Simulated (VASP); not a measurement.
# NaScSe2 (P1) in VASP: notebook

The runs below take NaScSe2 through single point, with PBEsol.

All numbers are computed with VASP 6.6.1; they aren't measurements. Logs are shortened: lines on timing, memory, paths and dates and some standing lists are left out, and cuts for length are marked.

### Step 1. The cell of the first run

The typed cell holds 16 atoms: a = 7.929 Å, b = 7.929 Å, c = 5.373 Å, α = 90.00°, β = 90.00°, γ = 90.00°.

### Step 2. Single point, PBEsol

INCAR reads:

```
SYSTEM = NaScSe2
PREC = Accurate ; ENCUT = 520
EDIFF = 1E-7 ; ISMEAR = -1
SIGMA = 0.02 ; LREAL = Auto
LASPH = .TRUE. ; NELM = 80
ALGO = Normal ; ISIF = 2
LWAVE = .FALSE. ; LCHARG = .FALSE.
GGA = PS ; NBANDS = 74
```

KPOINTS reads:

```
regular mesh
0
G
  2 2 2
  0 0 0
```

POSCAR reads:

```
NaScSe2
1.0
    7.9285920000      0.0000000000      0.0000000000
    0.0000000000      7.9285920000      0.0000000000
    0.0000000000      0.0000000000      5.3729330000
Na Se Sc
4 8 4
Direct
    0.0061695696     -0.0071263599      0.0021803734
   -0.0101203341      0.4990400565     -0.0040705886
    0.5001671167     -0.0102565500     -0.0025756882
    0.4867547731      0.4997884870     -0.0061740952
   -0.0024662639     -0.0065061993      0.4976237374
    0.2460164428      0.2517938872     -0.0003067226
    0.0044492137      0.5024433090      0.5024961227
    0.2521393458      0.7551508515     -0.0017400180
    0.5056923096     -0.0003787558      0.5031175710
    0.7537565308      0.2475385289      0.0022911136
    0.5009436732      0.4988922371      0.4981899086
    0.7589767515      0.7486069406     -0.0029164704
    0.2460204788      0.2468454676      0.5085135065
    0.2490067593      0.7478234471      0.4971057707
    0.7598386952      0.2539244042      0.4825507781
    0.7460357400      0.7637700363      0.4960311249
```

Potentials or basis: VASP PAW PBE potentials, release 64 (Na_pv, Se, Sc_sv).

Started as:

```console
$ cat potpaw_PBE.64/Na_pv/POTCAR potpaw_PBE.64/Se/POTCAR potpaw_PBE.64/Sc_sv/POTCAR > POTCAR
$ mpirun -np 1 vasp_std > vasp.out
```

OUTCAR:

```text
SYSTEM = NaScSe2
   PREC = Accurate
   ENCUT = 520
   EDIFF = 1E-7
   ISMEAR = -1
   LREAL = Auto
   LASPH = .TRUE.
   NELM = 80
   ISIF = 2
   GGA = PS

 ion  position               nearest neighbor table
   1  0.006  0.993  0.002-   5 2.66   5 2.71   8 2.71  12 2.76
   2  0.990  0.499  0.996-   7 2.65  12 2.70   7 2.72  10 2.74
   3  0.500  0.990  0.997-   9 2.66   8 2.71   9 2.72
   4  0.487  0.500  0.994-  11 2.67  11 2.71   6 2.74   8 2.75
   5  0.998  0.993  0.498-   1 2.66  16 2.70   1 2.71  14 2.79  15 2.80  13 2.81
   6  0.246  0.252  1.000-  13 2.64  13 2.73   4 2.74
   7  0.004  0.502  0.502-   2 2.65   2 2.72  14 2.75  15 2.77  13 2.79  16 2.91
   8  0.252  0.755  0.998-  14 2.68  14 2.69   3 2.71   1 2.71   4 2.75
   9  0.506  1.000  0.503-   3 2.66  16 2.67   3 2.72  13 2.84  14 2.85  15 2.85
  10  0.754  0.248  0.002-  15 2.58   2 2.74  15 2.79
  11  0.501  0.499  0.498-   4 2.67   4 2.71  14 2.81  15 2.83  13 2.84  16 2.86
  12  0.759  0.749  0.997-  16 2.69   2 2.70  16 2.70   1 2.76
  13  0.246  0.247  0.509-   6 2.64   6 2.73   7 2.79   5 2.81  11 2.84   9 2.84
  14  0.249  0.748  0.497-   8 2.68   8 2.69   7 2.75   5 2.79  11 2.81   9 2.85
  15  0.760  0.254  0.483-  10 2.58   7 2.77  10 2.79   5 2.80  11 2.83   9 2.85
  16  0.746  0.764  0.496-   9 2.67  12 2.69  12 2.70   5 2.70  11 2.86   7 2.91

  LATTYP: Found a simple tetragonal cell.
 ALAT       =     7.9285920000
 C/A-ratio  =     0.6776654670

  Lattice vectors:

 A1 = (   7.9285920000,   0.0000000000,   0.0000000000)
 A2 = (   0.0000000000,   7.9285920000,   0.0000000000)
 A3 = (   0.0000000000,   0.0000000000,   5.3729330000)

Analysis of symmetry for initial positions (statically):
=====================================================================
 Subroutine PRICEL returns:
 Original cell was already a primitive cell.

 Routine SETGRP: Setting up the symmetry group for a
 simple tetragonal supercell.

 Subroutine GETGRP returns: Found  1 space group operations
 (whereof  1 operations were pure point group operations)
 out of a pool of 16 trial point group operations.

The static configuration has the point symmetry C_1 .

Analysis of symmetry for dynamics (positions and initial velocities):
=====================================================================
 Subroutine PRICEL returns:
 Original cell was already a primitive cell.

 Routine SETGRP: Setting up the symmetry group for a
 simple tetragonal supercell.

 Subroutine GETGRP returns: Found  1 space group operations
 (whereof  1 operations were pure point group operations)
 out of a pool of 16 trial point group operations.

The dynamic configuration has the point symmetry C_1 .

 Subroutine INISYM returns: Found  1 space group operations
 (whereof  1 operations are pure point group operations),
 and found     1 'primitive' translations

----------------------------------------------------------------------------------------

                                     Primitive cell

  volume of cell :     337.7564

  direct lattice vectors                    reciprocal lattice vectors
     7.928592000  0.000000000  0.000000000     0.126125799  0.000000000  0.000000000
     0.000000000  7.928592000  0.000000000     0.000000000  0.126125799  0.000000000
     0.000000000  0.000000000  5.372933000     0.000000000  0.000000000  0.186118085

  length of vectors
     7.928592000  7.928592000  5.372933000     0.126125799  0.126125799  0.186118085

  position of ions in fractional coordinates (direct lattice)
     0.006169570  0.992873640  0.002180373
     0.989879666  0.499040057  0.995929411
     0.500167117  0.989743450  0.997424312
     0.486754773  0.499788487  0.993825905
     0.997533736  0.993493801  0.497623737
     0.246016443  0.251793887  0.999693277
[... 8 lines left out ...]
     0.759838695  0.253924404  0.482550778
     0.746035740  0.763770036  0.496031125

  ion indices of the primitive-cell ions
   primitive index   ion index
                 1           1
                 2           2
                 3           3
                 4           4
                 5           5
                 6           6
[... 8 lines left out ...]
                15          15
                16          16

----------------------------------------------------------------------------------------

 KPOINTS: regular mesh

Automatic generation of k-mesh.
 Grid dimensions read from file:
 generate k-points for:    2    2    2

 Generating k-lattice:

  Cartesian coordinates                     Fractional coordinates (reciprocal lattice)
     0.063062899  0.000000000  0.000000000     0.500000000  0.000000000  0.000000000
     0.000000000  0.063062899  0.000000000     0.000000000  0.500000000  0.000000000
     0.000000000  0.000000000  0.093059042     0.000000000  0.000000000  0.500000000

  Length of vectors
     0.063062899  0.063062899  0.093059042

  Shift w.r.t. Gamma in fractional coordinates (k-lattice)
     0.000000000  0.000000000  0.000000000

 Subroutine IBZKPT returns following result:
 ===========================================

 Found      8 irreducible k-points:

 Following reciprocal coordinates:
            Coordinates               Weight
  0.000000  0.000000  0.000000      1.000000
  0.500000  0.000000  0.000000      1.000000
  0.000000  0.500000  0.000000      1.000000
  0.500000  0.500000  0.000000      1.000000
  0.000000  0.000000  0.500000      1.000000
  0.500000  0.000000  0.500000      1.000000
  0.000000  0.500000  0.500000      1.000000
  0.500000  0.500000  0.500000      1.000000
   k-points           NKPTS =      8   k-points in BZ     NKDIM =      8   number of bands    NBANDS=     74
   number of dos      NEDOS =    301   number of ions     NIONS =     16
   total plane-waves  NPLWV = 144000
   dimension x,y,z NGX =    60 NGY =   60 NGZ =   40
   dimension x,y,z NGXF=   120 NGYF=  120 NGZF=   80
   ions per type =               4   8   4
   NGX,Y,Z   is equivalent  to a cutoff of  12.58, 12.58, 12.38 a.u.
   NGXF,Y,Z  is equivalent  to a cutoff of  25.16, 25.16, 24.75 a.u.
 SYSTEM =  NaScSe2
   PREC   = accura    normal or accurate (medium, high low for compatibility)
   ISTART =      0    job   : 0-new  1-cont  2-samecut
   ICHARG =      2    charge: 1-file 2-atom 10-const
   ISPIN  =      1    spin polarized calculation?
   LNONCOLLINEAR =      F non collinear calculations
   LSORBIT =      F    spin-orbit coupling
   LASPH  =      T    aspherical Exc in radial PAW
   ENCUT  =  520.0 eV  38.22 Ry    6.18 a.u.  14.74 14.74  9.99*2*pi/ulx,y,z
   NELM   =     80;   NELMIN=  2; NELMDL= -5     # of ELM steps
   EDIFF  = 0.1E-06   stopping-criterion for ELM
   LREAL  =      T    real-space projection
   EDIFFG = 0.1E-05   stopping-criterion for IOM
   NSW    =      0    number of steps for IOM
   IBRION =     -1    ionic relax: 0-MD 1-quasi-New 2-CG
   NFREE  =      0    steps in history (QN), initial steepest desc. (CG)
   ISIF   =      2    stress and relaxation
   ISYM   =      2    0-nonsym 1-usesym 2-fastsym
   POTIM  = 0.5000    time-step for ionic-motion
   TEBEG  =    0.0;   TEEND  =   0.0 temperature during run
   PSTRESS=    0.0 pullay stress
   NELECT =     120.0000    total number of electrons
   NUPDOWN=      -1.0000    fix difference up-down
   EMIN   =  10.00;   EMAX   =-10.00  energy-range for DOS
   EFERMI =   0.00;   METHOD = LEGACY
   ISMEAR =    -1;   SIGMA  =   0.02  broadening in eV -4-tet -1-fermi 0-gaus
   EFERMI_NEDOS =   21; number of points for ismear=-14 and -15
   IALGO  =     38    algorithm
   IMIX   =      4    mixing-type and parameters
     AMIX     =   0.40;   BMIX     =  1.00
     AMIX_MAG =   1.60;   BMIX_MAG =  1.00
  volume/ion in A,a.u.               =      21.11       142.46
  Fermi-wavevector in a.u.,A,eV,Ry     =   1.159491  2.191120 18.291937  1.344419
  Thomas-Fermi vector in A             =   2.296083
   LORBIT       =      0    0 simple, 1 ext, 2 COOP (PROOUT), +10 PAW based schemes
   GGA     = PS    functional components
   LHFCALC =     F    Hartree Fock is set to
   AEXX    =    0.0000 exact exchange contribution
   IVDW    =     0    specifies the selected vdW correction
   LEPSILON=     F    determine dielectric tensor
   LRPA    =     F    only Hartree local field effects (RPA)
 non-spin polarized calculation
  energy-cutoff  :      520.00
  volume of cell :      337.76
 maximum number of plane-waves:      9124
 NGX is ok and might be reduce to    60
   NGX = 29   NGY = 29   NGZ = 19

 number of electron     120.0000002 magnetization

 Free energy of the ion-electron system (eV)
  ---------------------------------------------------
  ext. energy  EPLUGINS =         0.00000000
  ---------------------------------------------------
  free energy    TOTEN  =       -84.18359321 eV

  energy without entropy =      -84.17475972  energy(sigma->0) =      -84.17917647

 E-fermi :   3.2680     XC(G=0):  -9.8177

 val. band max:        3.2588638261   @ k =   0.0000   0.0000   0.5000
 cond. band min:       3.2876069409   @ k =   0.0000   0.0000   0.0000
 fundamental gap:      0.0287431148
 Fermi energy:         3.2680110538

 k-point     1 :       0.0000    0.0000    0.0000
  band No.  band energies     occupation
      1     -46.8114      2.00000
      2     -46.7655      2.00000
      3     -46.7273      2.00000
      4     -46.6681      2.00000
      5     -25.5286      2.00000
      6     -25.5243      2.00000
[... 64 lines left out ...]
     71       5.2569      0.00000
     72       5.2684      0.00000

 k-point     2 :       0.5000    0.0000    0.0000
  band No.  band energies     occupation
      1     -46.8114      2.00000
      2     -46.7655      2.00000
      3     -46.7273      2.00000
      4     -46.6681      2.00000
      5     -25.5283      2.00000
      6     -25.5209      2.00000
[... 64 lines left out ...]
     71       5.3291      0.00000
     72       5.4045      0.00000

 k-point     3 :       0.0000    0.5000    0.0000
  band No.  band energies     occupation
      1     -46.8114      2.00000
      2     -46.7655      2.00000
      3     -46.7273      2.00000
      4     -46.6681      2.00000
      5     -25.5249      2.00000
      6     -25.5218      2.00000
[... 64 lines left out ...]
     71       5.3478      0.00000
     72       5.3652      0.00000

 k-point     4 :       0.5000    0.5000    0.0000
  band No.  band energies     occupation
      1     -46.8114      2.00000
      2     -46.7655      2.00000
      3     -46.7273      2.00000
      4     -46.6681      2.00000
      5     -25.5230      2.00000
      6     -25.5200      2.00000
[... 64 lines left out ...]
     71       5.2146      0.00000
     72       5.2213      0.00000

 k-point     5 :       0.0000    0.0000    0.5000
  band No.  band energies     occupation
      1     -46.8114      2.00000
      2     -46.7655      2.00000
      3     -46.7273      2.00000
      4     -46.6681      2.00000
      5     -25.5285      2.00000
      6     -25.5242      2.00000
[... 64 lines left out ...]
     71       5.7162      0.00000
     72       5.7258      0.00000

 k-point     6 :       0.5000    0.0000    0.5000
  band No.  band energies     occupation
      1     -46.8114      2.00000
      2     -46.7655      2.00000
      3     -46.7273      2.00000
      4     -46.6681      2.00000
      5     -25.5282      2.00000
      6     -25.5207      2.00000
[... 64 lines left out ...]
     71       5.8154      0.00000
     72       5.8242      0.00000

 k-point     7 :       0.0000    0.5000    0.5000
  band No.  band energies     occupation
      1     -46.8114      2.00000
      2     -46.7655      2.00000
      3     -46.7273      2.00000
      4     -46.6681      2.00000
      5     -25.5248      2.00000
      6     -25.5217      2.00000
[... 64 lines left out ...]
     71       5.8431      0.00000
     72       5.8616      0.00000

 k-point     8 :       0.5000    0.5000    0.5000
  band No.  band energies     occupation
      1     -46.8114      2.00000
      2     -46.7655      2.00000
      3     -46.7273      2.00000
      4     -46.6681      2.00000
      5     -25.5229      2.00000
      6     -25.5199      2.00000
[... 64 lines left out ...]
     71       5.5694      0.00000
     72       5.5916      0.00000
 [bands above 72 left out]

------------------------ aborting loop because EDIFF is reached ----------------------------------------

  FORCE on cell =-STRESS in cart. coord.  units (eV):
  Direction    XX          YY          ZZ          XY          YZ          ZX
  --------------------------------------------------------------------------------------
  -------------------------------------------------------------------------------------
  Total        0.1744312      0.2585394      5.8897675     -0.0381270     -0.0460998     -0.0754034
  in kB        0.8274300      1.2264046     27.9386340     -0.1808586     -0.2186786     -0.3576828
  external PRESSURE =       9.9974895 kB  Pullay stress =       0.0000000 kB

 VOLUME and BASIS-vectors are now :
 -----------------------------------------------------------------------------
  energy-cutoff  :      520.00
  volume of cell :      337.76
      direct lattice vectors                 reciprocal lattice vectors
     7.928592000  0.000000000  0.000000000     0.126125799  0.000000000  0.000000000
     0.000000000  7.928592000  0.000000000     0.000000000  0.126125799  0.000000000
     0.000000000  0.000000000  5.372933000     0.000000000  0.000000000  0.186118085

 POSITION                                       TOTAL-FORCE (eV/Angst)
 -----------------------------------------------------------------------------------
      0.04892      7.87209      0.01172        -0.113224      0.218937     -0.143613
      7.84835      3.95668      5.35106         0.318096      0.022611      0.187035
      3.96562      7.84727      5.35909         0.116824      0.299621      0.166355
      3.85928      3.96262      5.33976         0.371793      0.003976      0.142298
      7.90904      7.87701      2.67370         0.203009      0.269888      0.149560
      1.95056      1.99637      5.37129         0.049789     -0.173878      0.027279
[... 8 lines left out ...]
      6.02445      2.01326      2.59271        -0.181925      0.105374      0.105139
      5.91501      6.05562      2.66514        -0.119824     -0.275792      0.009798
 -----------------------------------------------------------------------------------
    total drift:                                0.005525      0.005073      0.008517

  FREE ENERGIE OF THE ION-ELECTRON SYSTEM (eV)
  ---------------------------------------------------
  free  energy   TOTEN  =       -84.1835932098 eV

  energy  without entropy=      -84.1747597207  energy(sigma->0) =      -84.17917647
```

Run time: 11 min. Hardware: 1 thread of Intel Xeon 8259CL, shared host; peak memory 0.43 GiB.

Results:

```yaml
Free_energy: -84.1836 eV
Pressure: 1.0 GPa
Largest_force: 0.398 eV/Å
Band_gap_on_the_k_mesh: zero (bands 60 and 61 overlap by 0.03 eV)
```

Forces in eV/Å, atoms in the order of the input:
```
Na  -0.113  0.219 -0.144
Na   0.318  0.023  0.187
Na   0.117  0.300  0.166
Na   0.372  0.004  0.142
Se   0.203  0.270  0.150
Se   0.050 -0.174  0.027
Se  -0.004 -0.168 -0.201
Se  -0.134 -0.169 -0.011
Se  -0.199  0.104 -0.172
Se  -0.267 -0.063 -0.116
Se  -0.007 -0.023 -0.114
Se  -0.324 -0.109  0.040
Sc   0.165  0.140 -0.055
Sc   0.126 -0.184 -0.014
Sc  -0.182  0.105  0.105
Sc  -0.120 -0.276  0.010
```

Levels at points of the mesh, in eV from the Fermi level:
```
           k point  band 58  band 59  band 60  band 61  band 62  band 63
(0.00, 0.00, 0.00)    -0.19    -0.07     0.02     0.04     0.57     0.58
(0.50, 0.00, 0.00)    -0.91    -0.30    -0.24     0.90     1.03     1.08
(0.00, 0.50, 0.00)    -0.90    -0.28    -0.25     0.91     1.04     1.09
(0.50, 0.50, 0.00)    -0.77    -0.74    -0.72     0.94     0.98     0.99
(0.00, 0.00, 0.50)    -0.71    -0.45    -0.44    -0.01     1.26     2.02
(0.50, 0.00, 0.50)    -0.78    -0.71    -0.59     0.90     1.05     2.12
(0.00, 0.50, 0.50)    -0.80    -0.69    -0.61     0.91     1.05     2.11
(0.50, 0.50, 0.50)    -0.45    -0.43    -0.40     1.63     1.71     1.80
```

Caveat: the k points lie up to 0.58 Å⁻¹ apart; the atoms stand as in a frame of molecular dynamics; semilocal functionals underestimate gaps, and a narrow one can read as zero; the PAW data sets were made with another functional, which shifts forces and pressure a little.

[end of part 1 of 2]

The gap in the log of VASP goes by the Fermi energy; the results here count the filled bands.